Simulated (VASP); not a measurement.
Set up this calculation in VASP 6.6.1, as the native input.

| Property | Result |
| --- | --- |
| Task | single point |
| Functional | PBE |
| Potentials or basis | VASP PAW PBE potentials, release 64 (Ru_pv, Rh_pv, Au) |
| Cutoff | 520 eV |
| k mesh | 3 × 3 × 3 |
| Occupations | gaussian, width 0.1 eV |
| Spin | no spin polarisation |
| Dipole correction | no |
| Further INCAR settings | LREAL = Auto; ALGO = Fast; EDIFF = 1e-06; NBANDS = 146; ISYM = 0 |

The structure of Ru2RhAu2 lies in POSCAR:

```
Ru2RhAu2
1.0
    4.1772615054     -2.3833253215     -4.5464436457
    4.2252249429     -2.4442219916      4.6247311470
   -1.3969767421     -7.2348908921      0.0420260158
Ru Rh Au
8 4 8
Direct
    0.9541463293      0.1734190321      0.4070893290
    0.6591120972      0.8871147127      0.6002548951
    0.8414788365      0.1081597657      0.7891312828
    0.7301950657      0.0095821491      0.2176948299
    0.3490309378      0.5764420564      0.8129442014
    0.0520816011      0.8195178036      0.5991284840
    0.3547117575      0.1102311606      0.3949372648
    0.7588403519      0.5036139822      0.7941260999
    0.1306632228      0.3952881579      0.6061015355
    0.2392534651      0.4691273420      0.1977410979
    0.0322379895      0.2936308758      0.9963016253
    0.4638602144      0.2113895388      0.0042543660
    0.4326030582      0.6955738860      0.4121891941
    0.5466334337      0.7959047977      0.9980355284
    0.8667221806      0.6113371446      0.3982204091
    0.5546654961      0.3009661176      0.6029643489
    0.1557326996      0.9155301833      0.1950519998
    0.9613432711      0.7108355083      0.9910906066
    0.6588565631      0.4086527624      0.1998920843
    0.2584679319      0.0064310788      0.7916626206
```

These files were run (other wordings do the same):

INCAR

```
PREC = Accurate
ENCUT = 520
EDIFF = 1E-6
ISMEAR = 0
SIGMA = 0.1
LREAL = Auto
LASPH = T
NELM = 80
ALGO = Fast
ISIF = 2
LWAVE = F
LCHARG = T
GGA = PE
LELF = T
LVHAR = T
NBANDS = 146
ISYM = 0
```

KPOINTS

```
regular mesh
0
Gamma
  3 3 3
```

Potentials or basis: VASP PAW PBE potentials, release 64 (Ru_pv, Rh_pv, Au).

Command:

```console
$ cat potpaw_PBE.64/Ru_pv/POTCAR potpaw_PBE.64/Rh_pv/POTCAR potpaw_PBE.64/Au/POTCAR > POTCAR
$ mpirun -np 1 vasp_std > vasp.out
```

It gave:

| Item | Value |
| --- | --- |
| Pressure | -0.3 GPa |
| Largest force | 0.032 eV/Å |
| Band gap on the k mesh | zero (bands 130 and 131 overlap by 0.11 eV) |

Caveat: spin-orbit coupling is left out, which moves the levels of the heavy elements.

It took 27 min on 1 thread of Intel(R) Xeon(R) Platinum 8259CL CPU @ 2.50GHz (Skylake/Cascade Lake) (shared host), peak memory 0.62 GiB.
